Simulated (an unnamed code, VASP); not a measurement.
## One calculation of Ga3BSb2, two programs

INCAR

```
SYSTEM = Ga3BSb2
ALGO = Normal
EDIFF = 1E-7
ENCUT = 520
GGA = PE
ISIF = 2
ISMEAR = 0
LASPH = .True.
LCHARG = .True.
LELF = .True.
LREAL = .False.
LVHAR = .True.
LWAVE = .False.
NBANDS = 35
NELM = 100
PREC = Accurate
SIGMA = 0.1
```

The input KPOINTS:

```
k-points
0
Gamma
  6 6 2
  0 0 0
```

File POSCAR:

```
Ga3BSb2
1.0
    3.3902328300      0.0000000000      0.0000000000
    0.0000000000      3.3902328300      0.0000000000
    0.0000000000      0.0000000000     10.2643885900
Ga B Sb
3 1 2
Direct
    0.0000000000      0.0000000000      0.8390681100
    0.0000000000      0.0000000000      0.1609318900
    0.0000000000      0.0000000000      0.5000000000
    0.5000000000      0.5000000000      0.0000000000
    0.5000000000      0.5000000000      0.3248246900
    0.5000000000      0.5000000000      0.6751753100
```

Input for the unnamed code:

```yaml
crystal:
  lattice:
    - [3.39023283, 0.0, 0.0]
    - [0.0, 3.39023283, 0.0]
    - [0.0, 0.0, 10.26438859]
  atoms:
    - { symbol: Ga, position: [0.0, 0.0, 0.83906811] }
    - { symbol: Ga, position: [0.0, 0.0, 0.16093189] }
    - { symbol: Ga, position: [0.0, 0.0, 0.5] }
    - { symbol: B, position: [0.5, 0.5, 0.0] }
    - { symbol: Sb, position: [0.5, 0.5, 0.32482469] }
    - { symbol: Sb, position: [0.5, 0.5, 0.67517531] }
basis:
  ecutwfc: 420
kpoints:
  mp_grid: { grid: [6, 6, 2] }
hamiltonian:
  xc: pbe
scf:
  occupations: { method: gaussian, width: 0.1 }
  lower_state_search: "off"
output:
  forces: true
  stress: true
  eigenvalues: true
```

Change from the starting cell: species swapped into the Li3Tl2Cd type (P4/mmm, No. 123).

Alike in both runs: task single point; functional PBE; k mesh 6 × 6 × 2; occupations gaussian, width 0.1 eV; no spin polarisation.

|  | VASP | unnamed code |
| --- | --- | --- |
| version | VASP 6.6.1 | unnamed code |
| potentials or method | VASP PAW PBE potentials, release 64 (Ga_d, B, Sb) | scalar-relativistic, plane waves, PAW |
| plane-wave cutoff (eV) | 520 | 420 |
| valence electrons in the cell | 52 | 72 |

The unnamed code gave:

```
gap on the k mesh at the Fermi level (eV)                     : none
pressure (GPa)                                                : 3.8
traceless stress, the component that is largest in VASP (GPa) : -1.33
rms of the force components (eV/Å)                            : 0.513
```

Question: Estimate VASP's values.

Answer: gap on the k mesh at the Fermi level (eV): none; pressure (GPa): 3.8; traceless stress, the component that is largest in VASP (GPa): -1.33; rms of the force components (eV/Å): 0.515.

Atom by atom the forces differ by 0.002 eV/Å (rms over components). A gap of «none» marks a metal or a gap that the smearing closes. The functional is the same, so the differences come from potentials, cutoffs and numerics. VASP's potentials hold 52 valence electrons a cell and the unnamed code's 72, so a difference there can come from the potentials and not from the codes.

Neither program's run includes spin-orbit coupling.

Time and hardware:

- unnamed code: 2.9 s of wall time on 1 thread of an AMD EPYC 9R45 (Zen 5), started by `dft run input.yaml --threads 1 --pin off --max-ram 2560MiB --backend cpu --events-out ev --progress --plain --runs-dir out`.

Each time is that of a single run on a shared host, so it is rough. A time includes anything else that the run computed. The unnamed code was a development build.
